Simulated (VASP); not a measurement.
Ru: single point with PBEsol

Ru:

```
CELL_PARAMETERS angstrom
2.70580 0.00000 0.00000
-1.35290 2.34329 0.00000
0.00000 0.00000 3.96076
ATOMIC_POSITIONS crystal
Ru 0.33333 0.66667 0.25000
Ru 0.66667 0.33333 0.75000
```

This cell differs from its parent crystal: strain -0.0750 x Voigt [0, 0, 1, 0, 0, 0].

* Program: VASP 6.6.1
* Task: single point
* Functional: PBEsol
* Potentials or basis: VASP PAW PBE potentials, release 64 (Ru_pv)
* Cutoff: 520 eV
* k mesh: 24 × 24 × 12
* Occupations: gaussian, width 0.15 eV
* Spin: no spin polarisation
* Dipole correction: no
* Further INCAR settings: ALGO = Fast; EDIFF = 1e-07; NBANDS = 21

The pressure is 27.7 GPa. The band gap on the k mesh is zero (bands 14 and 15 overlap by 3.45 eV).

Stress tensor (GPa, compression positive):
```
13.03  0.00  0.00
 0.00 13.03  0.00
 0.00  0.00 56.97
```

Levels at points of the mesh, in eV from the Fermi level:
```tsv
k point	band 12	band 13	band 14	band 15	band 16	band 17
(0.00, 0.00, 0.00)	-2.26	-2.10	-2.10	-1.95	1.29	1.29
(0.50, 0.00, 0.00)	-1.80	-1.24	1.06	1.76	2.55	4.23
(0.00, 0.00, 0.50)	-3.52	-2.53	-2.53	0.73	0.73	0.73
(0.50, 0.00, 0.50)	-1.56	0.40	0.40	1.51	1.51	3.54
```

It took 82 s on 1 thread of Intel(R) Xeon(R) 6975P-C (Granite Rapids) (shared host), peak memory 0.27 GiB.

Caveat: the cell differs from its parent crystal (strain -0.0750 x Voigt [0, 0, 1, 0, 0, 0]); the stress differs along the axes, from 13 to 57 GPa; the PAW data sets were made with another functional, which shifts forces and pressure a little.
